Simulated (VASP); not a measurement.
# Cr (P-1) in VASP: notebook, part 2 of 2

VASP 6.6.1. Earlier steps stand in the parts before.

### 3 Single point, PBE, collinear spin, ferromagnetic start

The input, INCAR:

```
SYSTEM = Cr
PREC     = Accurate       ! precision mode
ENCUT    = 520            ! plane-wave cutoff, eV
EDIFF    = 1E-7           ! SCF threshold, eV
ISMEAR   = -1             ! smearing method
SIGMA    = 0.05           ! smearing width, eV
LREAL    = .False.        ! projectors in reciprocal space
LASPH    = .True.         ! aspherical terms in the spheres
NELM     = 150            ! most SCF steps
ALGO     = Normal         ! electronic algorithm
ISIF     = 2              ! what is computed and relaxed
LWAVE    = .False.        ! write WAVECAR
LCHARG   = .False.        ! write CHGCAR
ISPIN    = 2              ! spin polarisation
MAGMOM   = 3.8            ! initial moments
LORBIT   = 11             ! projections on sites
NUPDOWN  = 3.8            ! fixed moment
LMAXMIX  = 4              ! l up to which the mixer works
GGA      = PE             ! functional
NBANDS   = 16             ! bands
```

The input, KPOINTS:

```
regular mesh
0
Gamma
  10 10 10
  0 0 0
```

The input, POSCAR:

```
Cr
1.0
   -0.0174283700      1.8156326700      1.8106573700
    1.8310089900     -0.0170405700      1.8102695700
    1.8558983200      1.8401342100     -0.0419299100
Cr
1
Direct
    0.0000000000      0.0000000000      0.0000000000
```

Potentials or basis: VASP PAW PBE potentials, release 64 (Cr_pv).

Run with:

```bash
$ cat potpaw_PBE.64/Cr_pv/POTCAR > POTCAR
$ mpirun -np 1 vasp_std > vasp.out
```

OUTCAR:

```text
SYSTEM = Cr
   PREC = Accurate
   ENCUT = 520
   EDIFF = 1E-7
   ISMEAR = -1
   LREAL = .False.
   LASPH = .True.
   NELM = 150
   ISIF = 2
   ISPIN = 2
   LORBIT = 11
   NUPDOWN = 3.8
   GGA = PE

 ion  position               nearest neighbor table
   1  0.000  0.000  0.000-

  LATTYP: Found a triclinic cell.
 ALAT       =     4.4579143179
 B/A-ratio  =     0.5752097813
 C/A-ratio  =     0.5884016498
 COS(alpha) =     0.0026486038
 COS(beta)  =     0.3043724544
 COS(gamma) =     0.8580110302

  Lattice vectors:

 A1 = (  -1.8384699500,  -3.6557668800,  -1.7687274600)
 A2 = (   0.0174283700,  -1.8156326700,  -1.8106573700)
 A3 = (  -0.0248893300,  -1.8571747800,   1.8521994800)

Analysis of symmetry for initial positions (statically):
=====================================================================
 Subroutine PRICEL returns:
 Original cell was already a primitive cell.

 Routine SETGRP: Setting up the symmetry group for a
 triclinic supercell.

 Subroutine GETGRP returns: Found  2 space group operations
 (whereof  2 operations were pure point group operations)
 out of a pool of  2 trial point group operations.

The static configuration has the point symmetry S_2 .

Analysis of symmetry for dynamics (positions and initial velocities):
=====================================================================
 Subroutine PRICEL returns:
 Original cell was already a primitive cell.

 Routine SETGRP: Setting up the symmetry group for a
 triclinic supercell.

 Subroutine GETGRP returns: Found  2 space group operations
 (whereof  2 operations were pure point group operations)
 out of a pool of  2 trial point group operations.

The dynamic configuration has the point symmetry S_2 .

Analysis of structural, dynamic, and magnetic symmetry:
=====================================================================
 Subroutine PRICEL returns:
 Original cell was already a primitive cell.

 Routine SETGRP: Setting up the symmetry group for a
 triclinic supercell.

 Subroutine GETGRP returns: Found  2 space group operations
 (whereof  2 operations were pure point group operations)
 out of a pool of  2 trial point group operations.

The overall configuration has the point symmetry S_2 .

 Subroutine INISYM returns: Found  2 space group operations
 (whereof  2 operations are pure point group operations),
 and found     1 'primitive' translations

----------------------------------------------------------------------------------------

                                     Primitive cell

  volume of cell :      12.4553

  direct lattice vectors                    reciprocal lattice vectors
    -0.017428370  1.815632670  1.810657370    -0.267390350  0.275902865  0.273050868
     1.831008990 -0.017040570  1.810269570     0.273617217 -0.269738007  0.273112875
     1.855898320  1.840134210 -0.041929910     0.266363859  0.268711517 -0.266886010

  length of vectors
     2.564235920  2.574870913  2.613849767     0.471356306  0.471397514  0.463015904

  position of ions in fractional coordinates (direct lattice)
     0.000000000  0.000000000  0.000000000

  ion indices of the primitive-cell ions
[... 57 lines left out ...]
   number of dos      NEDOS =    301   number of ions     NIONS =      1
   total plane-waves  NPLWV =   8000
   dimension x,y,z NGX =    20 NGY =   20 NGZ =   20
   dimension x,y,z NGXF=    40 NGYF=   40 NGZF=   40
   ions per type =               1
   NGX,Y,Z   is equivalent  to a cutoff of  12.97, 12.91, 12.72 a.u.
   NGXF,Y,Z  is equivalent  to a cutoff of  25.93, 25.83, 25.44 a.u.
 SYSTEM =  Cr
   PREC   = accura    normal or accurate (medium, high low for compatibility)
   ISTART =      0    job   : 0-new  1-cont  2-samecut
   ICHARG =      2    charge: 1-file 2-atom 10-const
   ISPIN  =      2    spin polarized calculation?
   LNONCOLLINEAR =      F non collinear calculations
   LSORBIT =      F    spin-orbit coupling
   LASPH  =      T    aspherical Exc in radial PAW
   ENCUT  =  520.0 eV  38.22 Ry    6.18 a.u.   4.77  4.79  4.86*2*pi/ulx,y,z
   NELM   =    150;   NELMIN=  2; NELMDL= -5     # of ELM steps
   EDIFF  = 0.1E-06   stopping-criterion for ELM
   LREAL  =      F    real-space projection
   EDIFFG = 0.1E-05   stopping-criterion for IOM
   NSW    =      0    number of steps for IOM
   IBRION =     -1    ionic relax: 0-MD 1-quasi-New 2-CG
   NFREE  =      0    steps in history (QN), initial steepest desc. (CG)
   ISIF   =      2    stress and relaxation
   ISYM   =      2    0-nonsym 1-usesym 2-fastsym
   POTIM  = 0.5000    time-step for ionic-motion
   TEBEG  =    0.0;   TEEND  =   0.0 temperature during run
   PSTRESS=    0.0 pullay stress
   NELECT =      12.0000    total number of electrons
   NUPDOWN=       3.8000    fix difference up-down
   EMIN   =  10.00;   EMAX   =-10.00  energy-range for DOS
   EFERMI =   0.00;   METHOD = LEGACY
   ISMEAR =    -1;   SIGMA  =   0.05  broadening in eV -4-tet -1-fermi 0-gaus
   EFERMI_NEDOS =   21; number of points for ismear=-14 and -15
   IALGO  =     38    algorithm
   IMIX   =      4    mixing-type and parameters
     AMIX     =   0.40;   BMIX     =  1.00
     AMIX_MAG =   1.60;   BMIX_MAG =  1.00
  volume/ion in A,a.u.               =      12.46        84.05
  Fermi-wavevector in a.u.,A,eV,Ry     =   1.616903  3.055504 35.570735  2.614375
  Thomas-Fermi vector in A             =   2.711414
   LORBIT       =     11    0 simple, 1 ext, 2 COOP (PROOUT), +10 PAW based schemes
   GGA     = PE    functional components
   LHFCALC =     F    Hartree Fock is set to
   AEXX    =    0.0000 exact exchange contribution
   IVDW    =     0    specifies the selected vdW correction
   LEPSILON=     F    determine dielectric tensor
   LRPA    =     F    only Hartree local field effects (RPA)
 spin polarized calculation
  energy-cutoff  :      520.00
  volume of cell :       12.46
 maximum number of plane-waves:       345
   NGX =  9   NGY =  9   NGZ =  9

 number of electron      11.9999996 magnetization       3.7999999

 Free energy of the ion-electron system (eV)
  ---------------------------------------------------
  ext. energy  EPLUGINS =         0.00000000
  ---------------------------------------------------
  free energy    TOTEN  =        -7.33405067 eV

  energy without entropy =       -7.31908993  energy(sigma->0) =       -7.32657030

 E-fermi :   9.4727     XC(G=0): -12.9844

 val. band max:       11.7725515508   @ k =  -0.0000   0.4000   0.4000
 cond. band min:       9.4727885525   @ k =  -0.0000  -0.4000   0.3000
 fundamental gap:     -2.2997629983
 Fermi energy:        11.7725770772

 spin component 1

 k-point     1 :       0.0000    0.0000    0.0000
  band No.  band energies     occupation
      1     -32.7925      1.00000
      2     -32.7889      1.00000
      3     -32.7856      1.00000
      4       1.6009      1.00000
      5       8.7708      1.00000
      6       8.9355      1.00000
[... 435 lines left out ...]
      5       7.9114      1.00000
      6       8.2619      1.00000
[... 8 lines left out ...]
     15      37.2493      0.00000
     16      39.2655      0.00000

 [... further k-points ...]

 spin component 2

 k-point     1 :       0.0000    0.0000    0.0000
  band No.  band energies     occupation
      1     -29.4846      1.00000
      2     -29.4764      1.00000
      3     -29.4624      1.00000
      4       3.4716      1.00000
      5      11.8228      0.00000
      6      11.9908      0.00000
[... 435 lines left out ...]
      5      10.5060      0.00000
      6      11.1205      0.00000
[... 8 lines left out ...]
     15      39.0853      0.00000
     16      41.5351      0.00000

 [... further k-points ...]

------------------------ aborting loop because EDIFF is reached ----------------------------------------

  FORCE on cell =-STRESS in cart. coord.  units (eV):
  Direction    XX          YY          ZZ          XY          YZ          ZX
  --------------------------------------------------------------------------------------
  -------------------------------------------------------------------------------------
  Total        4.7071337      4.7790220      4.8237406     -0.0525968      0.2761202      0.2622412
  in kB      605.4987642    614.7460669    620.4984016     -6.7657534     35.5185201     33.7332058
  external PRESSURE =     613.5810775 kB  Pullay stress =       0.0000000 kB

 VOLUME and BASIS-vectors are now :
 -----------------------------------------------------------------------------
  energy-cutoff  :      520.00
  volume of cell :       12.46
      direct lattice vectors                 reciprocal lattice vectors
    -0.017428370  1.815632670  1.810657370    -0.267390350  0.275902865  0.273050868
     1.831008990 -0.017040570  1.810269570     0.273617217 -0.269738007  0.273112875
     1.855898320  1.840134210 -0.041929910     0.266363859  0.268711517 -0.266886010

 POSITION                                       TOTAL-FORCE (eV/Angst)
 -----------------------------------------------------------------------------------
      0.00000      0.00000      0.00000        -0.000000      0.000000     -0.000000
 -----------------------------------------------------------------------------------
    total drift:                                0.000000     -0.000000     -0.000000

  FREE ENERGIE OF THE ION-ELECTRON SYSTEM (eV)
  ---------------------------------------------------
  free  energy   TOTEN  =        -7.3340506661 eV

  energy  without entropy=       -7.3190899342  energy(sigma->0) =       -7.32657030

 total charge

# of ion       s       p       d       tot
------------------------------------------
    1        0.419   6.321   4.255  10.994

 magnetization (x)

# of ion       s       p       d       tot
------------------------------------------
    1        0.017   0.166   3.295   3.478
```

Wall time 78 s (1 thread of Intel Xeon 6975P-C (Granite Rapids), shared host); peak memory 0.25 GiB.

What came out:

```yaml
Free_energy: -7.3341 eV
Pressure: 61.4 GPa
Net_moment: 3.80 μB per cell
Site_moments: Cr +3.48 μB
Valence_electrons_inside_the_program's_atomic_spheres: Cr 10.99
```

Caveat: the cell stands under pressure; the total moment is fixed, so each spin has its own Fermi level and the state may be an excited one.

### 4 Single point, PBE, collinear spin, ferromagnetic start

The input, INCAR:

```
PREC = Accurate
ENCUT = 520
EDIFF = 1E-7
ISMEAR = -1
SIGMA = 0.05
LREAL = False
LASPH = True
NELM = 150
ALGO = Normal
ISIF = 2
LWAVE = False
LCHARG = False
ISPIN = 2
MAGMOM = 4.5
LORBIT = 11
NUPDOWN = 4.5
LMAXMIX = 4
GGA = PE
NBANDS = 16
```

The input, KPOINTS:

```
regular mesh
0
Gamma
  10 10 10
```

POSCAR is that of step 3.

Run with:

```bash
$ cat potpaw_PBE.64/Cr_pv/POTCAR > POTCAR
$ mpirun -np 1 vasp_std > vasp.out
```

It took 90 s on 1 thread of Intel Xeon 6975P-C (Granite Rapids), shared host; peak memory 0.25 GiB.

The run converged. Its results:

```
Free energy                                           : -6.3985 eV
Pressure                                              : 89.6 GPa
Net moment                                            : 4.50 μB per cell
Site moments                                          : Cr +4.07 μB
Valence electrons inside the program's atomic spheres : Cr 11.03
```

Stress tensor (GPa, compression positive):
```
88.86 -0.74  3.72
-0.74 89.71  3.87
 3.72  3.87 90.13
```

Caveat: the cell stands under pressure; the total moment is fixed, so each spin has its own Fermi level and the state may be an excited one.

### 5 Single point, PBE, collinear spin, ferromagnetic start

The input, INCAR:

```
SYSTEM = Cr
  PREC = Accurate
  ENCUT = 520
  EDIFF = 1E-7
  ISMEAR = -1
  SIGMA = 0.05
  LREAL = .False.
  LASPH = .True.
  NELM = 150
  ALGO = Normal
  ISIF = 2
  LWAVE = .False.
  LCHARG = .False.
  ISPIN = 2
  MAGMOM = 6
  LORBIT = 11
  NUPDOWN = 6.0
  LMAXMIX = 4
  GGA = PE
  NBANDS = 16
```

The input, KPOINTS:

```
regular mesh
0
Gamma
  10 10 10
  0 0 0
```

POSCAR is that of step 4.

Run with:

```bash
$ cat potpaw_PBE.64/Cr_pv/POTCAR > POTCAR
$ mpirun -np 1 vasp_std > vasp.out
```

Run time: 100 s. Hardware: 1 thread of Intel Xeon 6975P-C (Granite Rapids), shared host; peak memory 0.25 GiB.

Results (log left out):

```yaml
Free_energy: -1.8634 eV
Pressure: 160.7 GPa
Net_moment: 6.00 μB per cell
Site_moments: Cr +5.18 μB
Valence_electrons_inside_the_program's_atomic_spheres: Cr 11.15
```

Stress tensor (GPa, compression positive):
```
159.98  -0.79   3.65
 -0.79 160.79   3.78
  3.65   3.78 161.24
```

Caveat: the cell stands under pressure; the total moment is fixed, so each spin has its own Fermi level and the state may be an excited one.

### 6 The runs side by side

| fixed moment (μB) | pressure (GPa) | moment (μB) |
| --- | --- | --- |
| 3.0 | 32.6 | 3.00 |
| 3.8 | 61.4 | 3.80 |
| 4.5 | 89.6 | 4.50 |
| 6.0 | 160.7 | 6.00 |

Alike in all rows: task single point; level PBE; potentials or basis VASP PAW PBE potentials, release 64 (Cr_pv); spin collinear, ferromagnetic start; cell as given; k mesh 10 × 10 × 10; cutoff (eV) 520; smearing fermi-dirac 0.05 eV.

Caveats: the cell stands under pressure; the total moment is fixed, so each spin has its own Fermi level and the state may be an excited one.

Absolute energies hang on the potentials; compare differences alone.
